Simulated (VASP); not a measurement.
# Cd3S5 (Pm-3m) in VASP: single point with PBE

Aim: the single point of Cd3S5 with PBE.

Program: VASP 6.6.1. These are calculated values, not measurements. Logs are shortened: lines on timing, memory, paths and dates and some standing lists are left out, and cuts for length are marked.

### 1 The cell of the first run

The structure is cubic, space group Pm-3m (No. 221). Conventional cell: a = 5.472 Å, b = 5.472 Å, c = 5.472 Å, α = 90.00°, β = 90.00°, γ = 90.00°. Within 3.6 Å of Cd (site symmetry 4/mmm) lie 6 S at 2.74 Å. Within 3.6 Å of S (site symmetry 4/mmm) lie 4 Cd at 2.74 Å and 2 S at 2.74 Å. S (site symmetry m-3m) has 6 Cd at 2.74 Å within 3.6 Å. S (site symmetry m-3m) has 6 S at 2.74 Å within 3.6 Å.

The cell was generated, and may not be a known phase.

### 2 Single point, PBE

Input file INCAR:

```
SYSTEM = Cd3S5
  PREC = Accurate
  ENCUT = 500
  EDIFF = 1E-6
  ISMEAR = 0
  SIGMA = 0.2
  LREAL = .FALSE.
  LASPH = .TRUE.
  NELM = 120
  ALGO = Normal
  ISIF = 2
  LWAVE = .FALSE.
  LCHARG = .FALSE.
  GGA = PE
  NBANDS = 43
  GGA_COMPAT = .FALSE.
```

Input file KPOINTS:

```
Automatic mesh
0
G
  3 3 3
  0 0 0
```

Input file POSCAR:

```
Cd3S5
1.0
    5.4721849974      0.0000000000      0.0000000000
    0.0000000000      5.4721849974      0.0000000000
    0.0000000000      0.0000000000      5.4721849974
Cd S
3 5
Direct
    0.5000000000      0.0000000000      0.0000000000
    0.0000000000      0.5000000000      0.0000000000
    0.0000000000      0.0000000000      0.5000000000
    0.0000000000      0.5000000000      0.5000000000
    0.5000000000      0.0000000000      0.5000000000
    0.5000000000      0.5000000000      0.0000000000
    0.0000000000      0.0000000000      0.0000000000
    0.5000000000      0.5000000000      0.5000000000
```

Potentials or basis: VASP PAW PBE potentials, release 64 (Cd, S).

Launch:

```bash
$ cat potpaw_PBE.64/Cd/POTCAR potpaw_PBE.64/S/POTCAR > POTCAR
$ mpirun -np 1 vasp_std > vasp.out
```

OUTCAR:

```text
SYSTEM = Cd3S5
   PREC = Accurate
   ENCUT = 500
   EDIFF = 1E-6
   ISMEAR = 0
   LREAL = .FALSE.
   LASPH = .TRUE.
   NELM = 120
   ISIF = 2
   GGA = PE

 ion  position               nearest neighbor table
   1  0.500  0.000  0.000-   5 2.74   6 2.74   7 2.74   5 2.74   6 2.74   7 2.74
   2  0.000  0.500  0.000-   4 2.74   6 2.74   7 2.74   4 2.74   7 2.74   6 2.74
   3  0.000  0.000  0.500-   4 2.74   5 2.74   7 2.74   7 2.74   4 2.74   5 2.74
   4  0.000  0.500  0.500-   2 2.74   3 2.74   8 2.74   2 2.74   3 2.74   8 2.74
   5  0.500  0.000  0.500-   1 2.74   3 2.74   8 2.74   1 2.74   8 2.74   3 2.74
   6  0.500  0.500  0.000-   1 2.74   2 2.74   8 2.74   8 2.74   1 2.74   2 2.74
   7  0.000  0.000  0.000-   1 2.74   2 2.74   3 2.74   3 2.74   2 2.74   1 2.74
   8  0.500  0.500  0.500-   4 2.74   5 2.74   6 2.74   6 2.74   5 2.74   4 2.74

  LATTYP: Found a simple cubic cell.
 ALAT       =     5.4721849974

  Lattice vectors:

 A1 = (   5.4721849974,   0.0000000000,   0.0000000000)
 A2 = (   0.0000000000,   5.4721849974,   0.0000000000)
 A3 = (   0.0000000000,   0.0000000000,   5.4721849974)

Analysis of symmetry for initial positions (statically):
=====================================================================
 Subroutine PRICEL returns:
 Original cell was already a primitive cell.

 Routine SETGRP: Setting up the symmetry group for a
 simple cubic supercell.

 Subroutine GETGRP returns: Found 48 space group operations
 (whereof 48 operations were pure point group operations)
 out of a pool of 48 trial point group operations.

The static configuration has the point symmetry O_h .

Analysis of symmetry for dynamics (positions and initial velocities):
=====================================================================
 Subroutine PRICEL returns:
 Original cell was already a primitive cell.

 Routine SETGRP: Setting up the symmetry group for a
 simple cubic supercell.

 Subroutine GETGRP returns: Found 48 space group operations
 (whereof 48 operations were pure point group operations)
 out of a pool of 48 trial point group operations.

The dynamic configuration has the point symmetry O_h .

 Subroutine INISYM returns: Found 48 space group operations
 (whereof 48 operations are pure point group operations),
 and found     1 'primitive' translations

[... 86 lines left out ...]
   LREAL  =      F    real-space projection
   EDIFFG = 0.1E-04   stopping-criterion for IOM
   NSW    =      0    number of steps for IOM
   IBRION =     -1    ionic relax: 0-MD 1-quasi-New 2-CG
   NFREE  =      0    steps in history (QN), initial steepest desc. (CG)
   ISIF   =      2    stress and relaxation
   ISYM   =      2    0-nonsym 1-usesym 2-fastsym
   POTIM  = 0.5000    time-step for ionic-motion
   TEBEG  =    0.0;   TEEND  =   0.0 temperature during run
   PSTRESS=    0.0 pullay stress
   NELECT =      66.0000    total number of electrons
   NUPDOWN=      -1.0000    fix difference up-down
   EMIN   =  10.00;   EMAX   =-10.00  energy-range for DOS
   EFERMI =   0.00;   METHOD = LEGACY
   ISMEAR =     0;   SIGMA  =   0.20  broadening in eV -4-tet -1-fermi 0-gaus
   EFERMI_NEDOS =   21; number of points for ismear=-14 and -15
   IALGO  =     38    algorithm
   IMIX   =      4    mixing-type and parameters
     AMIX     =   0.40;   BMIX     =  1.00
     AMIX_MAG =   1.60;   BMIX_MAG =  1.00
  volume/ion in A,a.u.               =      20.48       138.23
  Fermi-wavevector in a.u.,A,eV,Ry     =   1.209007  2.284691 19.887598  1.461697
  Thomas-Fermi vector in A             =   2.344597
   LORBIT       =      0    0 simple, 1 ext, 2 COOP (PROOUT), +10 PAW based schemes
   GGA     = PE    functional components
   LHFCALC =     F    Hartree Fock is set to
   AEXX    =    0.0000 exact exchange contribution
   IVDW    =     0    specifies the selected vdW correction
   LEPSILON=     F    determine dielectric tensor
   LRPA    =     F    only Hartree local field effects (RPA)
 non-spin polarized calculation
 Gauss-broadening in eV      SIGMA  =   0.20
  energy-cutoff  :      500.00
  volume of cell :      163.86
 maximum number of plane-waves:      4173
 NGX is ok and might be reduce to    40

 number of electron      65.9999966 magnetization

 Free energy of the ion-electron system (eV)
  ---------------------------------------------------
  ext. energy  EPLUGINS =         0.00000000
  ---------------------------------------------------
  free energy    TOTEN  =       -23.54241546 eV

  energy without entropy =      -23.32637103  energy(sigma->0) =      -23.43439325

 E-fermi :   3.7426     XC(G=0): -10.2308

 val. band max:        3.7251929941   @ k =   0.3333   0.0000   0.0000
 cond. band min:       3.7655769219   @ k =   0.3333   0.3333   0.0000
 fundamental gap:      0.0403839279
 Fermi energy:         3.7425594238

 k-point     1 :       0.0000    0.0000    0.0000
  band No.  band energies     occupation
      1     -10.5932      2.00000
      2      -8.8856      2.00000
      3      -8.6924      2.00000
      4      -8.6924      2.00000
      5      -7.0711      2.00000
      6      -4.4710      2.00000
[... 173 lines left out ...]
     42      10.0565      0.00000
     43      10.0786      0.00000

------------------------ aborting loop because EDIFF is reached ----------------------------------------

  FORCE on cell =-STRESS in cart. coord.  units (eV):
  Direction    XX          YY          ZZ          XY          YZ          ZX
  --------------------------------------------------------------------------------------
  -------------------------------------------------------------------------------------
  Total       -0.4880283     -0.4880283     -0.4880283      0.0000000     -0.0000000      0.0000000
  in kB       -4.7717011     -4.7717011     -4.7717011      0.0000000     -0.0000000      0.0000000
  external PRESSURE =      -4.7717011 kB  Pullay stress =       0.0000000 kB

 VOLUME and BASIS-vectors are now :
 -----------------------------------------------------------------------------
  energy-cutoff  :      500.00
  volume of cell :      163.86
      direct lattice vectors                 reciprocal lattice vectors
     5.472184997  0.000000000  0.000000000     0.182742360  0.000000000  0.000000000
     0.000000000  5.472184997  0.000000000     0.000000000  0.182742360  0.000000000
     0.000000000  0.000000000  5.472184997     0.000000000  0.000000000  0.182742360

 POSITION                                       TOTAL-FORCE (eV/Angst)
 -----------------------------------------------------------------------------------
      2.73609      0.00000      0.00000         0.000000      0.000000      0.000000
      0.00000      2.73609      0.00000         0.000000      0.000000      0.000000
      0.00000      0.00000      2.73609         0.000000      0.000000      0.000000
      0.00000      2.73609      2.73609         0.000000      0.000000      0.000000
      2.73609      0.00000      2.73609         0.000000      0.000000      0.000000
      2.73609      2.73609      0.00000         0.000000      0.000000      0.000000
      0.00000      0.00000      0.00000         0.000000      0.000000      0.000000
      2.73609      2.73609      2.73609         0.000000      0.000000      0.000000
 -----------------------------------------------------------------------------------
    total drift:                                0.000000      0.000000      0.000000

  FREE ENERGIE OF THE ION-ELECTRON SYSTEM (eV)
  ---------------------------------------------------
  free  energy   TOTEN  =       -23.5424154633 eV

  energy  without entropy=      -23.3263710272  energy(sigma->0) =      -23.43439325
```

stdout:

```text
POSCAR found type information on POSCAR CdS
 POSCAR found :  2 types and       8 ions
 scaLAPACK will be used
 LDA part: xc-table for (Slater+PW92), standard interpolation
 POSCAR, INCAR and KPOINTS ok, starting setup
 FFT: planning ... GRIDC
 FFT: planning ... GRID_SOFT
 FFT: planning ... GRID
 WAVECAR not read
 entering main loop
```

It used 28 s of CPU time on 1 thread of Intel Xeon 8481C (shared host).

What came out:

```
Free energy            : -23.5424 eV
Pressure               : -0.5 GPa
Band gap on the k mesh : zero (bands 33 and 34 overlap by 0.30 eV)
```

Caveat: the k points lie up to 0.38 Å⁻¹ apart; semilocal functionals underestimate gaps, and a narrow one can read as zero.

The gap in the log of VASP goes by the Fermi energy; the results here count the filled bands.